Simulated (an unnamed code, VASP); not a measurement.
# One calculation of AlAs4, two programs

```
Al As
1.0
     7.30165    0.00000    0.00000
     0.00000    7.30165    0.00000
     0.00000    0.00000    4.28612
Al As
2 8
Direct
  0.00000 0.00000 0.99999
  0.50000 0.50000 0.49999
  0.74240 0.49999 0.99974
  0.25760 0.50001 0.99974
  0.00001 0.24240 0.49974
  0.99999 0.75760 0.49974
  0.24240 0.00001 0.49974
  0.75760 0.99999 0.49974
  0.50001 0.25760 0.99974
  0.49999 0.74240 0.99974
```

Alike in both runs: functional PBE; k mesh 3 × 3 × 3; occupations gaussian, width 0.2 eV; no spin polarisation.

The unnamed code relaxed the structure, and its values are those at the end. VASP's run is a single point on that final structure, the one shown.

```csv
,VASP,unnamed code
version,VASP 6.6.1,unnamed code
potentials or method,"VASP PAW PBE potentials, release 64 (Al, As_d)","scalar-relativistic, plane waves, PAW"
plane-wave cutoff (eV),510,420
valence electrons in the cell,126,126
```

|  | VASP | unnamed code | unnamed code less VASP |
| --- | --- | --- | --- |
| gap on the k mesh at the Fermi level (eV) | none | none | - |
| pressure (GPa) | 0.3 | 0.2 | -0.08 |
| rms of the force components (eV/Å) | 0.006 | 0.003 | -0.0032 |

A gap of «none» marks a metal or a gap that the smearing closes.

The k mesh is coarse, so the values compare programs but aren't converged.

Cost of the runs:

|  | unnamed code | VASP |
| --- | --- | --- |
| wall time | 176 s | not given |
| run on | 1 thread | 1 core |
| processor | Arm Neoverse V2 | Intel Xeon Platinum 8488C (Sapphire Rapids) |
| launch command | `dft run input.yaml --threads 1 --pin off --max-ram 2560MiB --backend cpu --events-out ev --progress --plain --runs-dir out` | `mpirun -np 1 vasp_std > vasp.out` |

Each time is that of a single run on a host shared with other jobs, which can slow it. The unnamed code's time covers its whole relaxation, of 15 steps. The unnamed code was a development build. These times show the scale of the cost.
